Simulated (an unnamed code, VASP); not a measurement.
**MgSbC2O6: VASP beside the unnamed code**

File INCAR:

```
ALGO = Normal ; EDIFF = 1E-6
ENCUT = 600 ; GGA = PE
GGA_COMPAT = F ; ISIF = 2
ISMEAR = -1 ; LASPH = T
LCHARG = F ; LREAL = F
LWAVE = F ; NBANDS = 36
NELM = 120 ; PREC = Accurate
SIGMA = 0.1
```

KPOINTS

```
k-points
0
Gamma
  5 5 5
```

POSCAR

```
MgSbC2O6
1.0
    2.3983950000      4.1541380000      0.0000000000
   -2.3983950000      4.1541380000      0.0000000000
    0.0000000000     -2.7694250000      5.2352680000
Sb Mg C O
1 1 2 6
Direct
    0.0000000000      0.0000000000      0.0000000000
    0.5000000000      0.5000000000      0.5000000000
    0.2435000000      0.2435000000      0.7305000000
    0.7565000000      0.7565000000      0.2695000000
    0.7618000000      0.7662000000      0.8367000000
    0.3087000000      0.7618000000      0.8367000000
    0.7662000000      0.3087000000      0.8367000000
    0.2382000000      0.2338000000      0.1633000000
    0.6913000000      0.2382000000      0.1633000000
    0.2338000000      0.6913000000      0.1633000000
```

Input for the unnamed code:

```yaml
crystal:
  lattice:
    - [2.398395, 4.154138, 0.0]
    - [-2.398395, 4.154138, 0.0]
    - [0.0, -2.769425, 5.235268]
  atoms:
    - { symbol: Sb, position: [0.0, 0.0, 0.0] }
    - { symbol: Mg, position: [0.5, 0.5, 0.5] }
    - { symbol: C, position: [0.2435, 0.2435, 0.7305] }
    - { symbol: C, position: [0.7565, 0.7565, 0.2695] }
    - { symbol: O, position: [0.7618, 0.7662, 0.8367] }
    - { symbol: O, position: [0.3087, 0.7618, 0.8367] }
    - { symbol: O, position: [0.7662, 0.3087, 0.8367] }
    - { symbol: O, position: [0.2382, 0.2338, 0.1633] }
    - { symbol: O, position: [0.6913, 0.2382, 0.1633] }
    - { symbol: O, position: [0.2338, 0.6913, 0.1633] }
  symmetry: { tolerance: 0.0003 }
kpoints:
  mp_grid: { grid: [5, 5, 5], shift: [0, 0, 0] }
magnetization:
  spin_polarized: false
scf:
  occupations: { method: fermi_dirac }
  initial_density: { chi_scale: 0.3 }
hamiltonian:
  pseudopotentials: { kind: paw }
  xc: pbe
basis:
  ecutwfc: 420
output:
  forces: true
  stress: true
  eigenvalues: true
```

Alike in both runs: task single point; functional PBE; k mesh 5 × 5 × 5; no spin polarisation.

```csv
,VASP,unnamed code
version,VASP 6.6.1,unnamed code
potentials or method,"VASP PAW PBE potentials, release 64 (Sb, Mg, C, O)",PAW plane waves
plane-wave cutoff (eV),600,420
occupations,"fermi-dirac, width 0.1 eV",fermi-dirac
valence electrons in the cell,51,69
```

The unnamed code gave:

- gap on the k mesh at the Fermi level (eV): none
- rms of the force components (eV/Å): 4.462

Problem. Estimate VASP's values.

Solution. gap on the k mesh at the Fermi level (eV): none; rms of the force components (eV/Å): 4.878.

Atom by atom the forces differ by 0.437 eV/Å (rms over components). A gap of «none» marks a metal or a gap that the smearing closes. VASP's potentials hold 51 valence electrons a cell and the unnamed code's 69, so a difference there can come from the potentials and not from the codes. The unnamed code's warnings: structure snapped to symmetry.

Neither program's run includes spin-orbit coupling.

Run times:

|  | VASP | unnamed code |
| --- | --- | --- |
| wall time | not given | 5.4 s |
| run on | 1 core | 1 thread |
| processor | Intel Xeon 8259CL | Intel Xeon Platinum 8559C (Emerald Rapids) |
| launch command | `mpirun -np 1 vasp_std > vasp.out` | `dft run input.yaml --threads 1 --pin off --max-ram 2560MiB --backend cpu --events-out ev --progress --plain --runs-dir out` |

Each time is that of a single run on a shared host, so it is rough. A run may also have computed things that aren't shown. The unnamed code was a development build.
